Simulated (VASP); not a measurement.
# HfS2 in VASP: further runs

Runs on HfS2. Level: PBE+D3(BJ). Tasks: single point.

Everything below comes from runs of VASP 6.6.1. Logs are shortened: lines on timing, memory, paths and dates and some standing lists are left out, and cuts for length are marked.

### Step 1. The cell of the first run

The cell holds a slab with vacuum, 3 atoms: a = 3.474 Å, b = 3.474 Å, c = 32.000 Å, α = 90.00°, β = 90.00°, γ = 120.00°.

### Step 2. Single point, PBE+D3(BJ)

The input, INCAR:

```
ALGO = Normal
DIPOL = 0.5 0.5 0.500
EDIFF = 1E-6
ENCUT = 400
GGA = PE
GGA_COMPAT = F
IDIPOL = 3
ISIF = 2
ISMEAR = 0
IVDW = 12
LASPH = T
LCHARG = T
LDIPOL = T
LELF = T
LREAL = F
LVACPOTAV = T
LVHAR = T
LWAVE = F
NBANDS = 18
NELM = 120
NELMDL = -8
PREC = Accurate
SIGMA = 0.02
```

The input, KPOINTS:

```
k-points
0
Gamma
  9 9 1
```

The input, POSCAR:

```
HfS2
1.0
    3.4740000000      0.0000000000      0.0000000000
   -1.7370000000      3.0085722527      0.0000000000
    0.0000000000      0.0000000000     32.0000000000
Hf S
1 2
Direct
    0.0000000000      0.0000000000      0.5000000000
    0.3333333333      0.6666666667      0.5466718750
    0.6666666667      0.3333333333      0.4533281250
```

Potentials or basis: VASP PAW PBE potentials, release 64 (Hf_pv, S).

Started as:

```sh
cat potpaw_PBE.64/Hf_pv/POTCAR potpaw_PBE.64/S/POTCAR > POTCAR
mpirun -np 1 vasp_std > vasp.out
```

OUTCAR:

```text
EDIFF = 1E-6
   ENCUT = 400
   GGA = PE
   ISIF = 2
   ISMEAR = 0
   IVDW = 12
   LASPH = T
   LREAL = F
   NELM = 120
   NELMDL = -8
   PREC = Accurate
 IVDW          = 12

 ion  position               nearest neighbor table
   1  0.000  0.000  0.500-   2 2.50   3 2.50   2 2.50   3 2.50   3 2.50   2 2.50
   2  0.333  0.667  0.547-   1 2.50   1 2.50   1 2.50
   3  0.667  0.333  0.453-   1 2.50   1 2.50   1 2.50

  LATTYP: Found a hexagonal cell.
 ALAT       =     3.4740000000
 C/A-ratio  =     9.2112838227

  Lattice vectors:

 A1 = (   3.4740000000,   0.0000000000,   0.0000000000)
 A2 = (  -1.7370000000,   3.0085722527,   0.0000000000)
 A3 = (   0.0000000000,   0.0000000000,  32.0000000000)

Analysis of symmetry for initial positions (statically):
=====================================================================
 Subroutine PRICEL returns:
 Original cell was already a primitive cell.

 Routine SETGRP: Setting up the symmetry group for a
 hexagonal supercell.

 Subroutine GETGRP returns: Found 12 space group operations
 (whereof 12 operations were pure point group operations)
 out of a pool of 24 trial point group operations.

The static configuration has the point symmetry D_3d.

Analysis of symmetry for dynamics (positions and initial velocities):
=====================================================================
 Subroutine PRICEL returns:
 Original cell was already a primitive cell.

 Routine SETGRP: Setting up the symmetry group for a
 hexagonal supercell.

 Subroutine GETGRP returns: Found 12 space group operations
 (whereof 12 operations were pure point group operations)
 out of a pool of 24 trial point group operations.

The dynamic configuration has the point symmetry D_3d.

 Subroutine INISYM returns: Found 12 space group operations
 (whereof 12 operations are pure point group operations),
 and found     1 'primitive' translations

----------------------------------------------------------------------------------------

                                     Primitive cell

  volume of cell :     334.4570

  direct lattice vectors                    reciprocal lattice vectors
     3.474000000  0.000000000  0.000000000     0.287852619  0.166191787  0.000000000
    -1.737000000  3.008572253  0.000000000     0.000000000  0.332383575  0.000000000
     0.000000000  0.000000000 32.000000000     0.000000000  0.000000000  0.031250000

  length of vectors
     3.474000000  3.474000000 32.000000000     0.332383575  0.332383575  0.031250000

  position of ions in fractional coordinates (direct lattice)
     0.000000000  0.000000000  0.500000000
     0.333333333  0.666666667  0.546671875
     0.666666667  0.333333333  0.453328125

  ion indices of the primitive-cell ions
   primitive index   ion index
                 1           1
                 2           2
                 3           3

----------------------------------------------------------------------------------------

 KPOINTS: k-points

Automatic generation of k-mesh.
 Grid dimensions read from file:
 generate k-points for:    9    9    1

 Generating k-lattice:

  Cartesian coordinates                     Fractional coordinates (reciprocal lattice)
     0.031983624  0.018465754  0.000000000     0.111111111  0.000000000  0.000000000
     0.000000000  0.036931508  0.000000000     0.000000000  0.111111111  0.000000000
     0.000000000  0.000000000  0.031250000     0.000000000  0.000000000  1.000000000

  Length of vectors
     0.036931508  0.036931508  0.031250000

  Shift w.r.t. Gamma in fractional coordinates (k-lattice)
     0.000000000  0.000000000  0.000000000

 Subroutine IBZKPT returns following result:
 ===========================================

 Found     12 irreducible k-points:

 Following reciprocal coordinates:
            Coordinates               Weight
  0.000000  0.000000  0.000000      1.000000
  0.111111 -0.000000  0.000000      6.000000
  0.222222  0.000000  0.000000      6.000000
  0.333333  0.000000  0.000000      6.000000
  0.444444  0.000000  0.000000      6.000000
  0.111111  0.111111  0.000000      6.000000
  0.222222  0.111111  0.000000     12.000000
  0.333333  0.111111  0.000000     12.000000
  0.444444  0.111111  0.000000      6.000000
  0.222222  0.222222  0.000000      6.000000
  0.333333  0.222222  0.000000     12.000000
  0.333333  0.333333  0.000000      2.000000
   k-points           NKPTS =     12   k-points in BZ     NKDIM =     12   number of bands    NBANDS=     18
   number of dos      NEDOS =    301   number of ions     NIONS =      3
   total plane-waves  NPLWV = 120960
   dimension x,y,z NGX =    24 NGY =   24 NGZ =  210
   dimension x,y,z NGXF=    48 NGYF=   48 NGZF=  420
   ions per type =               1   2
   NGX,Y,Z   is equivalent  to a cutoff of  11.49, 11.49, 10.91 a.u.
   NGXF,Y,Z  is equivalent  to a cutoff of  22.97, 22.97, 21.82 a.u.
 SYSTEM =  unknown system
   PREC   = accura    normal or accurate (medium, high low for compatibility)
   ISTART =      0    job   : 0-new  1-cont  2-samecut
   ICHARG =      2    charge: 1-file 2-atom 10-const
   ISPIN  =      1    spin polarized calculation?
   LNONCOLLINEAR =      F non collinear calculations
   LSORBIT =      F    spin-orbit coupling
   LASPH  =      T    aspherical Exc in radial PAW
   ENCUT  =  400.0 eV  29.40 Ry    5.42 a.u.   5.67  5.67 52.18*2*pi/ulx,y,z
   NELM   =    120;   NELMIN=  2; NELMDL= -8     # of ELM steps
   EDIFF  = 0.1E-05   stopping-criterion for ELM
   LREAL  =      F    real-space projection
   EDIFFG = 0.1E-04   stopping-criterion for IOM
   NSW    =      0    number of steps for IOM
   IBRION =     -1    ionic relax: 0-MD 1-quasi-New 2-CG
   NFREE  =      0    steps in history (QN), initial steepest desc. (CG)
   ISIF   =      2    stress and relaxation
   ISYM   =      2    0-nonsym 1-usesym 2-fastsym
   POTIM  = 0.5000    time-step for ionic-motion
   TEBEG  =    0.0;   TEEND  =   0.0 temperature during run
   PSTRESS=    0.0 pullay stress
   NELECT =      22.0000    total number of electrons
   NUPDOWN=      -1.0000    fix difference up-down
   EMIN   =  10.00;   EMAX   =-10.00  energy-range for DOS
   EFERMI =   0.00;   METHOD = LEGACY
   ISMEAR =     0;   SIGMA  =   0.02  broadening in eV -4-tet -1-fermi 0-gaus
   EFERMI_NEDOS =   21; number of points for ismear=-14 and -15
   IALGO  =     38    algorithm
   IMIX   =      4    mixing-type and parameters
     AMIX     =   0.40;   BMIX     =  1.00
     AMIX_MAG =   1.60;   BMIX_MAG =  1.00
  volume/ion in A,a.u.               =     111.49       752.34
  Fermi-wavevector in a.u.,A,eV,Ry     =   0.660849  1.248824  5.941957  0.436722
  Thomas-Fermi vector in A             =   1.733425
   LORBIT       =      0    0 simple, 1 ext, 2 COOP (PROOUT), +10 PAW based schemes
   GGA     = PE    functional components
   LHFCALC =     F    Hartree Fock is set to
   AEXX    =    0.0000 exact exchange contribution
   IVDW    =    12    specifies the selected vdW correction
   LEPSILON=     F    determine dielectric tensor
   LRPA    =     F    only Hartree local field effects (RPA)
 non-spin polarized calculation
 Gauss-broadening in eV      SIGMA  =   0.02
  energy-cutoff  :      400.00
  volume of cell :      334.46
 maximum number of plane-waves:      6113
 NGX is ok and might be reduce to    24
   NGX = 11   NGY = 11   NGZ =105

 number of electron      21.9999998 magnetization

 dipolmoment           0.000000      0.000000     -0.000000 electrons x Angstroem

 Free energy of the ion-electron system (eV)
  ---------------------------------------------------
  ext. energy  EPLUGINS =         0.00000000
  ---------------------------------------------------
  free energy    TOTEN  =       -22.74494065 eV

  energy without entropy =      -22.74494065  energy(sigma->0) =      -22.74494065

 E-fermi :  -3.9381     XC(G=0):  -2.1900

 val. band max:       -4.1252446260   @ k =   0.0000   0.0000   0.0000
 cond. band min:      -3.3600980556   @ k =   0.4444   0.0000   0.0000
 fundamental gap:      0.7651465704
 Fermi energy:        -3.9381494194

 k-point     1 :       0.0000    0.0000    0.0000
  band No.  band energies     occupation
      1     -34.7302      2.00000
      2     -34.5807      2.00000
      3     -34.5807      2.00000
      4     -17.5156      2.00000
      5     -16.0551      2.00000
      6      -8.8785      2.00000
[... 10 lines left out ...]
     17       1.5079      0.00000
     18       1.5080      0.00000

 k-point     2 :       0.1111   -0.0000    0.0000
  band No.  band energies     occupation
      1     -34.7228      2.00000
      2     -34.6175      2.00000
      3     -34.5888      2.00000
      4     -17.3481      2.00000
      5     -16.0529      2.00000
      6      -8.6861      2.00000
[... 10 lines left out ...]
     17       1.5460      0.00000
     18       1.7979      0.00000

 k-point     3 :       0.2222    0.0000    0.0000
  band No.  band energies     occupation
      1     -34.7116      2.00000
      2     -34.7018      2.00000
      3     -34.6094      2.00000
      4     -16.9043      2.00000
      5     -16.0401      2.00000
      6      -8.2411      2.00000
[... 10 lines left out ...]
     17       2.2922      0.00000
     18       2.5007      0.00000

 k-point     4 :       0.3333    0.0000    0.0000
  band No.  band energies     occupation
      1     -34.8121      2.00000
      2     -34.6819      2.00000
      3     -34.6327      2.00000
      4     -16.4143      2.00000
      5     -15.9414      2.00000
      6      -8.5770      2.00000
[... 10 lines left out ...]
     17       2.7102      0.00000
     18       3.2685      0.00000

 k-point     5 :       0.4444    0.0000    0.0000
  band No.  band energies     occupation
      1     -34.8775      2.00000
      2     -34.6677      2.00000
      3     -34.6479      2.00000
      4     -16.2547      2.00000
      5     -15.6492      2.00000
      6      -9.3236      2.00000
[... 10 lines left out ...]
     17       2.2917      0.00000
     18       3.1101      0.00000

 k-point     6 :       0.1111    0.1111    0.0000
  band No.  band energies     occupation
      1     -34.7097      2.00000
      2     -34.6786      2.00000
      3     -34.6065      2.00000
      4     -17.0400      2.00000
      5     -16.0475      2.00000
      6      -8.3358      2.00000
[... 10 lines left out ...]
     17       2.0956      0.00000
     18       2.2936      0.00000

 k-point     7 :       0.2222    0.1111    0.0000
  band No.  band energies     occupation
      1     -34.7680      2.00000
      2     -34.6895      2.00000
      3     -34.6359      2.00000
      4     -16.5410      2.00000
      5     -16.0201      2.00000
      6      -8.1235      2.00000
[... 10 lines left out ...]
     17       2.8671      0.00000
     18       3.1644      0.00000

 k-point     8 :       0.3333    0.1111    0.0000
  band No.  band energies     occupation
      1     -34.8446      2.00000
      2     -34.6720      2.00000
      3     -34.6618      2.00000
      4     -16.2086      2.00000
      5     -15.8182      2.00000
      6      -8.8698      2.00000
[... 10 lines left out ...]
     17       2.8317      0.00000
     18       3.3168      0.00000

 k-point     9 :       0.4444    0.1111    0.0000
  band No.  band energies     occupation
      1     -34.8745      2.00000
      2     -34.6731      2.00000
      3     -34.6641      2.00000
      4     -16.1689      2.00000
      5     -15.6179      2.00000
      6      -9.2714      2.00000
[... 10 lines left out ...]
     17       2.6248      0.00000
     18       3.7948      0.00000

 k-point    10 :       0.2222    0.2222    0.0000
  band No.  band energies     occupation
      1     -34.8162      2.00000
      2     -34.6863      2.00000
      3     -34.6706      2.00000
      4     -16.0900      2.00000
      5     -15.9886      2.00000
      6      -8.3727      2.00000
[... 10 lines left out ...]
     17       3.5368      0.00000
     18       3.9426      0.00000

 k-point    11 :       0.3333    0.2222    0.0000
  band No.  band energies     occupation
      1     -34.8386      2.00000
      2     -34.7243      2.00000
      3     -34.6618      2.00000
      4     -15.9838      2.00000
      5     -15.7442      2.00000
      6      -8.7492      2.00000
[... 10 lines left out ...]
     17       3.6742      0.00000
     18       4.0266      0.00000

 k-point    12 :       0.3333    0.3333    0.0000
  band No.  band energies     occupation
      1     -34.7925      2.00000
      2     -34.7925      2.00000
      3     -34.6582      2.00000
      4     -15.8047      2.00000
      5     -15.8047      2.00000
      6      -8.2334      2.00000
[... 10 lines left out ...]
     17       3.7361      0.00000
     18       5.0207      0.00000

------------------------ aborting loop because EDIFF is reached ----------------------------------------

 Edisp (eV)   -0.74312

 E8    (eV) :    -0.3416

  FORCE on cell =-STRESS in cart. coord.  units (eV):
  Direction    XX          YY          ZZ          XY          YZ          ZX
  --------------------------------------------------------------------------------------
  -------------------------------------------------------------------------------------
  Total       3.30487     3.30487     0.80820     0.00000     0.00000     0.00000
  in kB      15.83158    15.83158     3.87159     0.00000     0.00000     0.00000
  external pressure =       11.84 kB  Pullay stress =        0.00 kB

 VOLUME and BASIS-vectors are now :
 -----------------------------------------------------------------------------
  energy-cutoff  :      400.00
  volume of cell :      334.46
      direct lattice vectors                 reciprocal lattice vectors
     3.474000000  0.000000000  0.000000000     0.287852619  0.166191787  0.000000000
    -1.737000000  3.008572253  0.000000000     0.000000000  0.332383575  0.000000000
     0.000000000  0.000000000 32.000000000     0.000000000  0.000000000  0.031250000

 POSITION                                       TOTAL-FORCE (eV/Angst)
 -----------------------------------------------------------------------------------
      0.00000      0.00000     16.00000         0.000000      0.000000      0.000000
     -0.00000      2.00571     17.49350        -0.000000     -0.000000      0.280369
      1.73700      1.00286     14.50650        -0.000000      0.000000     -0.280369
 -----------------------------------------------------------------------------------
    total drift:                                0.000000     -0.000000     -0.000000

  FREE ENERGIE OF THE ION-ELECTRON SYSTEM (eV)
  ---------------------------------------------------
  free  energy   TOTEN  =       -23.4880613573 eV

  energy  without entropy=      -23.4880613573  energy(sigma->0) =      -23.48806136

 vacuum level on the upper side and lower side of the slab         1.866         1.866
```

Run time: 83 s. Hardware: 1 thread of Intel Xeon 8481C, shared host; peak memory 0.33 GiB.

What came out:

| Property | Result |
| --- | --- |
| Free energy | -23.4881 eV |
| Largest force | 0.280 eV/Å |
| Band gap on the k mesh | 0.77 eV (least direct gap 1.85 eV) |
| Dispersion energy per atom | -0.248 eV |

Forces on the atoms (eV/Å):
```
Hf   0.000  0.000  0.000
S    0.000  0.000  0.280
S    0.000  0.000 -0.280
```

Caveat: semilocal functionals underestimate gaps, and a narrow one can read as zero; spin-orbit coupling is left out, which moves the levels of the heavy elements.

### Step 3. Single point, PBE+D3(BJ)

This run uses another cell than the first one.

INCAR is that of step 2.

KPOINTS is that of step 2.

The input, POSCAR:

```
HfS2
1.0
    3.4010000000      0.0000000000      0.0000000000
   -1.7005000000      2.9453523983      0.0000000000
    0.0000000000      0.0000000000     32.0000000000
Hf S
1 2
Direct
    0.0000000000      0.0000000000      0.5000000000
    0.3333333333      0.6666666667      0.5442968750
    0.6666666667      0.3333333333      0.4557031250
```

Potentials or basis: VASP PAW PBE potentials, release 64 (Hf_pv, S).

Started as:

```sh
cat potpaw_PBE.64/Hf_pv/POTCAR potpaw_PBE.64/S/POTCAR > POTCAR
mpirun -np 1 vasp_std > vasp.out
```

OUTCAR:

```text
EDIFF = 1E-6
   ENCUT = 400
   GGA = PE
   ISIF = 2
   ISMEAR = 0
   IVDW = 12
   LASPH = T
   LREAL = F
   NELM = 120
   NELMDL = -8
   PREC = Accurate
 IVDW          = 12

 ion  position               nearest neighbor table
   1  0.000  0.000  0.500-   2 2.42   3 2.42   3 2.42   2 2.42   3 2.42   2 2.42
   2  0.333  0.667  0.544-   1 2.42   1 2.42   1 2.42
   3  0.667  0.333  0.456-   1 2.42   1 2.42   1 2.42

  LATTYP: Found a hexagonal cell.
 ALAT       =     3.4010000000
 C/A-ratio  =     9.4089973537

  Lattice vectors:

[... 434 lines left out ...]

  FORCE on cell =-STRESS in cart. coord.  units (eV):
  Direction    XX          YY          ZZ          XY          YZ          ZX
  --------------------------------------------------------------------------------------
  -------------------------------------------------------------------------------------
  Total       7.86184     7.86184     5.68695    -0.00000     0.00000     0.00000
  in kB      39.29534    39.29534    28.42473    -0.00000     0.00000     0.00000
  external pressure =       35.67 kB  Pullay stress =        0.00 kB

 VOLUME and BASIS-vectors are now :
 -----------------------------------------------------------------------------
  energy-cutoff  :      400.00
  volume of cell :      320.55
      direct lattice vectors                 reciprocal lattice vectors
     3.401000000  0.000000000  0.000000000     0.294031167  0.169758974  0.000000000
    -1.700500000  2.945352398  0.000000000     0.000000000  0.339517947  0.000000000
     0.000000000  0.000000000 32.000000000     0.000000000  0.000000000  0.031250000

 POSITION                                       TOTAL-FORCE (eV/Angst)
 -----------------------------------------------------------------------------------
      0.00000      0.00000     16.00000         0.000000      0.000000     -0.000000
     -0.00000      1.96357     17.41750         0.000000      0.000000      2.016750
      1.70050      0.98178     14.58250        -0.000000      0.000000     -2.016750
 -----------------------------------------------------------------------------------
    total drift:                               -0.000000     -0.000000     -0.000000

  FREE ENERGIE OF THE ION-ELECTRON SYSTEM (eV)
  ---------------------------------------------------
  free  energy   TOTEN  =       -23.0839153891 eV

  energy  without entropy=      -23.0839153891  energy(sigma->0) =      -23.08391539

 vacuum level on the upper side and lower side of the slab         1.909         1.909
```

OSZICAR:

```text
N       E                     dE             d eps       ncg     rms          rms(c)
DAV:   1     0.109874455273E+03    0.10987E+03   -0.84215E+03   536   0.707E+02
DAV:   2    -0.106597868893E+02   -0.12053E+03   -0.11467E+03   590   0.162E+02
DAV:   3    -0.236006795529E+02   -0.12941E+02   -0.12893E+02   602   0.540E+01
[... 17 lines left out ...]
DAV:  21    -0.222934225601E+02   -0.11340E-04   -0.22176E-07   524   0.237E-03    0.643E-03
DAV:  22    -0.222934531503E+02   -0.30590E-04   -0.12922E-06   436   0.366E-03    0.264E-03
DAV:  23    -0.222934586222E+02   -0.54719E-05   -0.12613E-07   524   0.129E-03    0.209E-03
DAV:  24    -0.222934640034E+02   -0.53811E-05   -0.15398E-07   444   0.980E-04    0.118E-03
DAV:  25    -0.222934647416E+02   -0.73824E-06   -0.11655E-08   526   0.430E-04
   1 F= -.23083915E+02 E0= -.23083915E+02  d E =-.243376E-14
```

Run time: 1.7 min. Hardware: 1 thread of Intel Xeon 8481C, shared host; peak memory 0.36 GiB.

Results:

* Free energy: -23.0839 eV
* Largest force: 2.017 eV/Å
* Band gap on the k mesh: 0.78 eV (least direct gap 1.94 eV)
* Dispersion energy per atom: -0.263 eV

Forces on the atoms (eV/Å):
```
Hf   0.000  0.000  0.000
S    0.000  0.000  2.017
S    0.000  0.000 -2.017
```

Caveat: semilocal functionals underestimate gaps, and a narrow one can read as zero; spin-orbit coupling is left out, which moves the levels of the heavy elements.
